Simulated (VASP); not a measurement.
# Rh (Fm-3m) in VASP: single point with PBE

Aim: the single point of Rh with PBE.

Program: VASP 6.6.1. These are calculated values, not measurements. Logs are shortened: lines on timing, memory, paths and dates and some standing lists are left out, and cuts for length are marked.

## 1. The cell of the first run

The structure is cubic, space group Fm-3m (No. 225). The conventional cell has a = 3.830 Å, b = 3.830 Å, c = 3.830 Å, α = 90.00°, β = 90.00°, γ = 90.00°. Rh (site symmetry m-3m) has 12 Rh at 2.71 Å within 3.6 Å.

## 2. Single point, PBE

The input, INCAR:

```
SYSTEM = Rh
ALGO     = Normal         ! electronic algorithm
EDIFF    = 1E-6           ! SCF threshold, eV
ENCUT    = 500            ! plane-wave cutoff, eV
GGA      = PE             ! functional
GGA_COMPAT= .FALSE.      
ISIF     = 2              ! what is computed and relaxed
ISMEAR   = 0              ! smearing method
LASPH    = .TRUE.         ! aspherical terms in the spheres
LCHARG   = .FALSE.        ! write CHGCAR
LREAL    = .FALSE.        ! projectors in reciprocal space
LWAVE    = .FALSE.        ! write WAVECAR
NBANDS   = 14             ! bands
NELM     = 120            ! most SCF steps
PREC     = Accurate       ! precision mode
SIGMA    = 0.1            ! smearing width, eV
```

The input, KPOINTS:

```
k-points
0
G
  18 18 18
  0 0 0
```

The input, POSCAR:

```
Rh
1.0
    0.0000000000      1.9150505867      1.9150505867
    1.9150505867      0.0000000000      1.9150505867
    1.9150505867      1.9150505867      0.0000000000
Rh
1
Direct
    0.0000000000      0.0000000000      0.0000000000
```

Potentials or basis: VASP PAW PBE potentials, release 64 (Rh_pv).

Launch:

```
$ cat potpaw_PBE.64/Rh_pv/POTCAR > POTCAR
$ mpirun -np 1 vasp_std > vasp.out
```

OUTCAR:

```text
SYSTEM = Rh
   EDIFF = 1E-6
   ENCUT = 500
   GGA = PE
   ISIF = 2
   ISMEAR = 0
   LASPH = .TRUE.
   LREAL = .FALSE.
   NELM = 120
   PREC = Accurate

 ion  position               nearest neighbor table
   1  0.000  0.000  0.000-

  LATTYP: Found a face centered cubic cell.
 ALAT       =     3.8301011734

  Lattice vectors:

 A1 = (   0.0000000000,   1.9150505867,   1.9150505867)
 A2 = (   1.9150505867,   0.0000000000,   1.9150505867)
 A3 = (   1.9150505867,   1.9150505867,   0.0000000000)

Analysis of symmetry for initial positions (statically):
=====================================================================
 Subroutine PRICEL returns:
 Original cell was already a primitive cell.

 Routine SETGRP: Setting up the symmetry group for a
 face centered cubic supercell.

 Subroutine GETGRP returns: Found 48 space group operations
 (whereof 48 operations were pure point group operations)
 out of a pool of 48 trial point group operations.

The static configuration has the point symmetry O_h .

Analysis of symmetry for dynamics (positions and initial velocities):
=====================================================================
 Subroutine PRICEL returns:
 Original cell was already a primitive cell.

 Routine SETGRP: Setting up the symmetry group for a
 face centered cubic supercell.

 Subroutine GETGRP returns: Found 48 space group operations
 (whereof 48 operations were pure point group operations)
 out of a pool of 48 trial point group operations.

The dynamic configuration has the point symmetry O_h .

 Subroutine INISYM returns: Found 48 space group operations
 (whereof 48 operations are pure point group operations),
 and found     1 'primitive' translations

----------------------------------------------------------------------------------------

                                     Primitive cell

  volume of cell :      14.0466

  direct lattice vectors                    reciprocal lattice vectors
     0.000000000  1.915050587  1.915050587    -0.261089709  0.261089709  0.261089709
     1.915050587  0.000000000  1.915050587     0.261089709 -0.261089709  0.261089709
     1.915050587  1.915050587  0.000000000     0.261089709  0.261089709 -0.261089709

  length of vectors
     2.708290512  2.708290512  2.708290512     0.452220641  0.452220641  0.452220641

[... 84 lines left out ...]
   ISIF   =      2    stress and relaxation
   ISYM   =      2    0-nonsym 1-usesym 2-fastsym
   POTIM  = 0.5000    time-step for ionic-motion
   TEBEG  =    0.0;   TEEND  =   0.0 temperature during run
   PSTRESS=    0.0 pullay stress
   NELECT =      15.0000    total number of electrons
   NUPDOWN=      -1.0000    fix difference up-down
   EMIN   =  10.00;   EMAX   =-10.00  energy-range for DOS
   EFERMI =   0.00;   METHOD = LEGACY
   ISMEAR =     0;   SIGMA  =   0.10  broadening in eV -4-tet -1-fermi 0-gaus
   EFERMI_NEDOS =   21; number of points for ismear=-14 and -15
   IALGO  =     38    algorithm
   IMIX   =      4    mixing-type and parameters
     AMIX     =   0.40;   BMIX     =  1.00
     AMIX_MAG =   1.60;   BMIX_MAG =  1.00
  volume/ion in A,a.u.               =      14.05        94.79
  Fermi-wavevector in a.u.,A,eV,Ry     =   1.673330  3.162136 38.096778  2.800034
  Thomas-Fermi vector in A             =   2.758321
   LORBIT       =      0    0 simple, 1 ext, 2 COOP (PROOUT), +10 PAW based schemes
   GGA     = PE    functional components
   LHFCALC =     F    Hartree Fock is set to
   AEXX    =    0.0000 exact exchange contribution
   IVDW    =     0    specifies the selected vdW correction
   LEPSILON=     F    determine dielectric tensor
   LRPA    =     F    only Hartree local field effects (RPA)
 non-spin polarized calculation
 Gauss-broadening in eV      SIGMA  =   0.10
  energy-cutoff  :      500.00
  volume of cell :       14.05
 maximum number of plane-waves:       368
   NGX =  9   NGY =  9   NGZ =  9

 number of electron      15.0000003 magnetization

 Free energy of the ion-electron system (eV)
  ---------------------------------------------------
  ext. energy  EPLUGINS =         0.00000000
  ---------------------------------------------------
  free energy    TOTEN  =        -7.26166197 eV

  energy without entropy =       -7.25449660  energy(sigma->0) =       -7.25807929

 E-fermi :  11.5165     XC(G=0): -13.8946

 val. band max:       11.5163150983   @ k =   0.5000   0.3889   0.0556
 cond. band min:      11.5244448450   @ k =  -0.4444   0.3333   0.1667
 fundamental gap:      0.0081297467
 Fermi energy:        11.5165018264

 k-point     1 :       0.0000    0.0000    0.0000
  band No.  band energies     occupation
      1     -34.8341      2.00000
      2     -34.8341      2.00000
      3     -34.8341      2.00000
      4       3.7131      2.00000
      5       8.5343      2.00000
      6       8.5343      2.00000
      7       8.5343      2.00000
      8      10.5493      2.00000
      9      10.5493      2.00000
     10      27.5240      0.00000
     11      32.0972      0.00000
     12      32.8630      0.00000
     13      32.8630      0.00000
     14      32.8630      0.00000
[... 377 lines left out ...]
      1     -35.1617      2.00000
      2     -34.9012      2.00000
      3     -34.8717      2.00000
      4       5.5221      2.00000
      5       8.2010      2.00000
      6       8.9138      2.00000
      7       8.9648      2.00000
      8      10.3676      2.00000
      9      11.0246      2.00000
     10      26.8220      0.00000
     11      29.1337      0.00000
     12      32.0973      0.00000
     13      34.1678      0.00000
     14      36.0331      0.00000

 [... further k-points ...]

------------------------ aborting loop because EDIFF is reached ----------------------------------------

  FORCE on cell =-STRESS in cart. coord.  units (eV):
  Direction    XX          YY          ZZ          XY          YZ          ZX
  --------------------------------------------------------------------------------------
  -------------------------------------------------------------------------------------
  Total        0.0040928      0.0040928      0.0040928      0.0000000     -0.0000000      0.0000000
  in kB        0.4668279      0.4668279      0.4668279      0.0000000     -0.0000000      0.0000000
  external PRESSURE =       0.4668279 kB  Pullay stress =       0.0000000 kB

 VOLUME and BASIS-vectors are now :
 -----------------------------------------------------------------------------
  energy-cutoff  :      500.00
  volume of cell :       14.05
      direct lattice vectors                 reciprocal lattice vectors
     0.000000000  1.915050587  1.915050587    -0.261089709  0.261089709  0.261089709
     1.915050587  0.000000000  1.915050587     0.261089709 -0.261089709  0.261089709
     1.915050587  1.915050587  0.000000000     0.261089709  0.261089709 -0.261089709

 POSITION                                       TOTAL-FORCE (eV/Angst)
 -----------------------------------------------------------------------------------
      0.00000      0.00000      0.00000         0.000000     -0.000000      0.000000
 -----------------------------------------------------------------------------------
    total drift:                                0.000000      0.000000      0.000000

  FREE ENERGIE OF THE ION-ELECTRON SYSTEM (eV)
  ---------------------------------------------------
  free  energy   TOTEN  =        -7.2616619740 eV

  energy  without entropy=       -7.2544966030  energy(sigma->0) =       -7.25807929
```

OSZICAR:

```text
N       E                     dE             d eps       ncg     rms          rms(c)
DAV:   1     0.120387542903E+03    0.12039E+03   -0.85359E+03  5486   0.111E+03
DAV:   2    -0.619687065106E+01   -0.12658E+03   -0.12099E+03  6102   0.337E+02
DAV:   3    -0.776022683090E+01   -0.15634E+01   -0.15611E+01  6498   0.415E+01
DAV:   4    -0.776617403834E+01   -0.59472E-02   -0.59467E-02  6354   0.261E+00
DAV:   5    -0.776622853226E+01   -0.54494E-04   -0.54494E-04  6324   0.220E-01    0.960E+00
DAV:   6    -0.727968971510E+01    0.48654E+00   -0.82333E-01  5838   0.126E+01    0.328E+00
DAV:   7    -0.726502038966E+01    0.14669E-01   -0.17288E-02  6342   0.151E+00    0.158E+00
DAV:   8    -0.726177615208E+01    0.32442E-02   -0.31153E-03  5874   0.745E-01    0.173E-01
DAV:   9    -0.726166059453E+01    0.11556E-03   -0.85293E-05  5898   0.126E-01    0.111E-02
DAV:  10    -0.726166178029E+01   -0.11858E-05   -0.31876E-06  6318   0.219E-02    0.268E-03
DAV:  11    -0.726166197396E+01   -0.19366E-06   -0.24660E-07  2952   0.689E-03
   1 F= -.72616620E+01 E0= -.72580793E+01  d E =-.716537E-02
```

stdout:

```text
POSCAR found type information on POSCAR Rh
 POSCAR found :  1 types and       1 ions
 scaLAPACK will be used
 LDA part: xc-table for (Slater+PW92), standard interpolation
 POSCAR, INCAR and KPOINTS ok, starting setup
 FFT: planning ... GRIDC
 FFT: planning ... GRID_SOFT
 FFT: planning ... GRID
 WAVECAR not read
 entering main loop
```

It took 40 s on 1 thread of Intel Xeon 8481C, shared host; peak memory 0.15 GiB.

What came out:

| Property | Result |
| --- | --- |
| Free energy | -7.2617 eV |
| Pressure | 0.0 GPa |
| Band gap on the k mesh | zero (an odd number of electrons rules out a gap without spin polarisation) |

Levels at points of the mesh, in eV from the Fermi level:
```tsv
k point	band 4	band 5	band 6	band 7	band 8	band 9	band 10	band 11
(0.00, 0.00, 0.00)	-7.80	-2.98	-2.98	-2.98	-0.97	-0.97	16.01	20.58
(0.50, 0.00, 0.00)	-5.94	-3.06	-3.06	0.54	0.54	0.76	8.42	15.50
(0.50, 0.50, 0.00)	-6.12	-5.76	0.51	0.94	0.94	3.24	12.00	13.20
```
